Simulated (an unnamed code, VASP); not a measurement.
One calculation of Cu4Mo, two programs

The input INCAR:

```
SYSTEM = Cu4Mo
PREC = Accurate ; ENCUT = 600
EDIFF = 1E-6 ; ISMEAR = 0
SIGMA = 0.1 ; LREAL = .False.
LASPH = .True. ; NELM = 100
ALGO = Normal ; ISIF = 3
LWAVE = .False. ; LCHARG = .False.
GGA = PE ; IBRION = 2
NSW = 90 ; EDIFFG = -0.04
```

KPOINTS

```
Automatic mesh
0
Gamma
  6 6 6
  0 0 0
```

File POSCAR:

```
Cu4Mo
1.0
   -2.6033873400      2.6033873400      2.6033873400
    2.6033873400     -2.6033873400      2.6033873400
    2.6033873400      2.6033873400     -2.6033873400
Cu Mo
4 1
Direct
    0.0000000000      0.0000000000      0.5000000000
    0.0000000000      0.5000000000      0.0000000000
    0.5000000000      0.0000000000      0.0000000000
    0.5000000000      0.5000000000      0.5000000000
    0.0000000000      0.0000000000      0.0000000000
```

Input for the unnamed code:

```yaml
crystal:
  lattice:
    - [-2.60338734, 2.60338734, 2.60338734]
    - [2.60338734, -2.60338734, 2.60338734]
    - [2.60338734, 2.60338734, -2.60338734]
  atoms:
    - { symbol: Cu, position: [0.0, 0.0, 0.5] }
    - { symbol: Cu, position: [0.0, 0.5, 0.0] }
    - { symbol: Cu, position: [0.5, 0.0, 0.0] }
    - { symbol: Cu, position: [0.5, 0.5, 0.5] }
    - { symbol: Mo, position: [0.0, 0.0, 0.0] }
basis:
  ecutwfc: 420
kpoints:
  mp_grid: { grid: [6, 6, 6] }
hamiltonian:
  xc: pbe
scf:
  occupations: { method: gaussian, width: 0.1 }
  lower_state_search: "off"
output:
  forces: true
  stress: true
  eigenvalues: true
relax:
  adjacent_minimum: "off"
  f_tol: 0.04
  max_steps: 70
  cell: { stress_tol: 0.4 }
```

Change from the starting cell: species swapped into the CrGa4 type (Im-3m, No. 229).

Alike in both runs: task relaxation of cell and atoms; functional PBE; k mesh 6 × 6 × 6; occupations gaussian, width 0.1 eV; no spin polarisation.

```csv
,VASP,unnamed code
version,VASP 6.6.1,unnamed code
potentials or method,"VASP PAW PBE potentials, release 64 (Cu, Mo_sv), cutoff 600 eV","scalar-relativistic, plane waves, PAW"
valence electrons in the cell,58,90
```

|  | VASP | unnamed code | unnamed code less VASP |
| --- | --- | --- | --- |
| gap on the k mesh at the Fermi level, each at its own relaxed structure (eV) | none | none | - |
| relaxed volume (Å³/atom) | 17.93 | 17.83 | -0.105 |
| relaxed length of the cell vector where the two differ most in proportion (Å) | 4.884 | 4.874 | -0.0095 |

A gap of «none» marks a metal or a gap that the smearing closes. VASP's potentials hold 58 valence electrons a cell and the unnamed code's 90, so a difference there can come from the potentials and not from the codes.

Noted on VASP's run: the volume moved by over 15 %.

How long it took:

|  | unnamed code | VASP |
| --- | --- | --- |
| wall time | 66 s | not given |
| run on | 1 thread | 1 core |
| processor | Intel Xeon at 2.5 GHz (Skylake/Cascade Lake) | Intel Xeon 8259CL |
| launch command | `dft run input.yaml --threads 1 --pin off --max-ram 2560MiB --backend cpu --events-out ev --progress --plain --runs-dir out` | `mpirun -np 1 vasp_std > vasp.out` |

Each run was timed once on a shared host, so it is rough. The unnamed code's time covers its whole relaxation, of 7 steps. The unnamed code was a development build. These times show the scale of the cost.
